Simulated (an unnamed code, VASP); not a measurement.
# One calculation of GeS, two programs

```
Ge S
1.0
    10.78075    0.00000    0.00000
     0.00000    3.60314    0.00000
     0.00000    0.00000    4.52313
Ge S
4 4
Cartesian
  9.4278 0.9008 1.6203
  1.3529 2.7024 2.9028
  6.7433 2.7024 3.8819
  4.0374 0.9008 0.6412
  7.0417 0.9008 2.2570
  3.7390 2.7024 2.2661
  9.1294 2.7024 -0.0045
  1.6513 0.9008 4.5277
```

Alike in both runs: task electric field gradients; functional r2SCAN; k mesh 3 × 9 × 7; occupations fermi-dirac, width 0.01 eV; no spin polarisation.

|  | VASP | unnamed code |
| --- | --- | --- |
| version | VASP 6.6.1 | unnamed code |
| potentials or method | VASP PAW PBE potentials, release 64 (Ge_d, S) | plane-wave PAW, scalar-relativistic |
| plane-wave cutoff (eV) | 450 | 500 |
| valence electrons in the cell | 80 | 80 |

The unnamed code gave:

```
gap on the k mesh at the Fermi level (eV)                     : 1.40
pressure (GPa)                                                : -1.1
traceless stress, the component that is largest in VASP (GPa) : 0.29
rms of the force components (eV/Å)                            : 0.153
size of Vzz on the site where it differs most (V/Å²)          : 88.9
```

Q: Which values does VASP return?

A: gap on the k mesh at the Fermi level (eV): 1.40; pressure (GPa): -1.4; traceless stress, the component that is largest in VASP (GPa): 0.27; rms of the force components (eV/Å): 0.154; size of Vzz on the site where it differs most (V/Å²): 83.2.

VASP's potentials were made for PBE, not for r2SCAN. Atom by atom the forces differ by 0.002 eV/Å (rms over components). The functional is the same, so the differences come from potentials, cutoffs and numerics.

Time and hardware:

- unnamed code: 107 s of wall time on 1 thread of an Arm Neoverse N1, started by `dft run input.yaml --threads 1 --pin off --max-ram 3072MiB --backend cpu --events-out ev --progress --plain --runs-dir out`.

Each time is that of a single run on a shared host, so it is rough. A time includes anything else that the run computed. The unnamed code was a development build. These times show the scale of the cost.
